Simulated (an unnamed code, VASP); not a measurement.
**HgSe in VASP and in the unnamed code**

INCAR

```
SYSTEM = HgSe
  PREC = Accurate
  ENCUT = 500
  EDIFF = 1E-6
  ISMEAR = -1
  SIGMA = 0.01
  LREAL = .False.
  LASPH = .True.
  NELM = 120
  ALGO = Normal
  ISIF = 2
  LWAVE = .False.
  LCHARG = .False.
  GGA = PS
  NBANDS = 16
  GGA_COMPAT = .False.
```

Contents of KPOINTS:

```
regular mesh
0
Gamma
  8 8 8
  0 0 0
```

File POSCAR:

```
HgSe
1.0
    0.0000000000      3.0759519500      3.0759519500
    3.0759519500      0.0000000000      3.0759519500
    3.0759519500      3.0759519500      0.0000000000
Hg Se
1 1
Direct
    0.0000000000      0.0000000000      0.0000000000
    0.7500000000      0.7500000000      0.7500000000
```

Input for the unnamed code:

```yaml
crystal:
  lattice:
    - [0.0, 3.07595195, 3.07595195]
    - [3.07595195, 0.0, 3.07595195]
    - [3.07595195, 3.07595195, 0.0]
  atoms:
    - { symbol: Hg, position: [0.0, 0.0, 0.0] }
    - { symbol: Se, position: [0.75, 0.75, 0.75] }
kpoints:
  mp_grid: { grid: [8, 8, 8] }
  band_path:
    path:
      - [0.0, 0.0, 0.0]
      - [-0.5, -0.5, 0.0]
      - [-0.375, -0.375, 0.25]
      - [-0.375, 0.0, 0.375]
      - [0.0, 0.0, 0.0]
      - [0.0, 0.0, 0.5]
      - [-0.5, -0.25, 0.25]
      - [-0.5, -0.5, 0.0]
    npoints: 5
scf:
  occupations: { method: fermi_dirac, width: 0.01 }
hamiltonian:
  xc: pbesol
  pseudopotentials: { kind: all_electron, lapw: { basis_error: 0.0005 } }
output:
  forces: true
  stress: true
  eigenvalues: true
```

Change from the starting cell: volume scaled by 1.04.

Alike in both runs: task single point; functional PBEsol; k mesh 8 × 8 × 8; occupations fermi-dirac, width 0.01 eV; no spin polarisation.

```csv
,VASP,unnamed code
version,VASP 6.6.1,unnamed code
potentials or method,"VASP PAW PBE potentials, release 64 (Hg, Se), cutoff 500 eV","all-electron LAPW, scalar-relativistic"
```

|  | VASP | unnamed code | unnamed code less VASP |
| --- | --- | --- | --- |
| pressure (GPa) | -0.2 | -0.4 | -0.26 |

VASP's potentials were made for PBE, not for PBEsol. The unnamed code ran all-electron here, and VASP with PAW potentials.

Neither program's run includes spin-orbit coupling.

Time and hardware:

|  | VASP | unnamed code |
| --- | --- | --- |
| wall time | not given | 39 s |
| run on | 1 core | 1 thread |
| processor | AMD EPYC 7R13 | Arm Neoverse V1 |
| launch command | `mpirun -np 1 vasp_std > vasp.out` | `dft run input.yaml --threads 1 --pin off --max-ram 3072MiB --backend cpu --events-out ev --progress --plain --runs-dir out` |

Each time is that of a single run on a host shared with other jobs, which can slow it. A run may also have computed things that aren't shown. The unnamed code was a development build.
